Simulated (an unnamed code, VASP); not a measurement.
**AlSi16 in VASP and in the unnamed code**

```
Si Al
1.0
     0.00000    5.43000    5.43000
     5.43000    0.00000    5.43000
     5.43000    5.43000    0.00000
Si Al
16 1
Direct
  0.00203 0.98758 0.00514
  0.12376 0.11047 0.14143
  0.00283 0.99015 0.50345
  0.12376 0.11047 0.62424
  0.00137 0.49129 0.00513
  0.13265 0.61278 0.12722
  0.00138 0.49130 0.50208
  0.12360 0.62807 0.62411
  0.50458 0.98756 0.00508
  0.62730 0.11670 0.12794
  0.50459 0.98756 0.50266
  0.64081 0.11049 0.62430
  0.50364 0.48766 0.00428
  0.62656 0.61280 0.12722
  0.50455 0.49124 0.50204
  0.62656 0.61279 0.63330
  0.25290 0.23996 0.75351
```

Alike in both runs: functional PBEsol; k mesh 2 × 2 × 2; occupations gaussian, width 0.05 eV; collinear spin.

The unnamed code relaxed the structure, and its values are those at the end. VASP's run is a single point on that final structure, the one shown.

|  | VASP | unnamed code |
| --- | --- | --- |
| version | VASP 6.6.1 | unnamed code |
| potentials or method | VASP PAW PBE potentials, release 64 (Si, Al) | scalar-relativistic, plane waves, PAW |
| plane-wave cutoff (eV) | 520 | 420 |
| valence electrons in the cell | 67 | 67 |

```csv
,VASP,unnamed code,unnamed code less VASP
rms of the force components (eV/Å),0.010,0.009,-0.0010
net moment per atom (μB),0.00,0.00,0.000
```

VASP's potentials were made for PBE, not for PBEsol, and the unnamed code warns of the same on its side. The unnamed code's warnings: seeded moment not kept.

The k mesh is coarse, so the values compare programs but aren't converged.

Run times:

|  | VASP | unnamed code |
| --- | --- | --- |
| wall time | not given | 67 s |
| run on | 1 core | 2 threads |
| processor | AMD EPYC 9R14 (Zen 4) | Arm Neoverse V2 |
| launch command | `mpirun -np 1 vasp_std > vasp.out` | `dft run input.yaml --threads 2 --pin off --max-ram 5120MiB --backend cpu --events-out ev --progress --plain --runs-dir out` |

Each run was timed once on a host shared with other jobs, which can slow it. The unnamed code's time covers its whole relaxation, of 10 steps. The unnamed code was a development build.
